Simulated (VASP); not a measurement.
Here is a VASP 6.6.1 calculation.

File INCAR:

```
SYSTEM = InSb
ALGO = Normal
DIPOL = 0.5 0.5 0.416
EDIFF = 1E-6
ENCUT = 400
GGA = PE
GGA_COMPAT = .False.
IDIPOL = 3
ISIF = 2
ISMEAR = 0
IVDW = 12
LASPH = .True.
LCHARG = .False.
LDIPOL = .True.
LREAL = .False.
LWAVE = .False.
NBANDS = 26
NELM = 120
NELMDL = -8
PREC = Accurate
SIGMA = 0.05
```

KPOINTS

```
k-points
0
Gamma
  6 6 1
  0 0 0
```

POSCAR

```
InSb
1.0
    4.6453219063      0.0000000000      0.0000000000
   -2.3226609532      4.0229667796      0.0000000000
    0.0000000000      0.0000000000     19.0491162848
In Sb
2 2
Direct
    0.3333333333      0.6666666667      0.2768925374
    0.6666666667      0.3333333333      0.5957817736
    0.6666666667      0.3333333333      0.2362314310
    1.0000000000      0.0000000000      0.5551206672
```

Potentials or basis: VASP PAW PBE potentials, release 64 (In_d, Sb).

Command:

```sh
$ cat potpaw_PBE.64/In_d/POTCAR potpaw_PBE.64/Sb/POTCAR > POTCAR
$ mpirun -np 1 vasp_std > vasp.out
```

Task: What does it give for the largest force?

Result: 0.063 eV/Å.

Task: Estimate the dispersion energy per atom.

Result: -0.162 eV.

Forces on the atoms (eV/Å):
```
In   0.000  0.000  0.063
In   0.000  0.000 -0.009
Sb   0.000  0.000  0.001
Sb   0.000  0.000 -0.056
```

Caveat: the cell differs from its parent crystal (layers slid over each other).

Timing: the PBE+D3(BJ) single point behind this (4 atoms in its input) took 3.5 min on one MPI rank of Intel Xeon 8259CL. The host was shared with other jobs, which can slow a run.
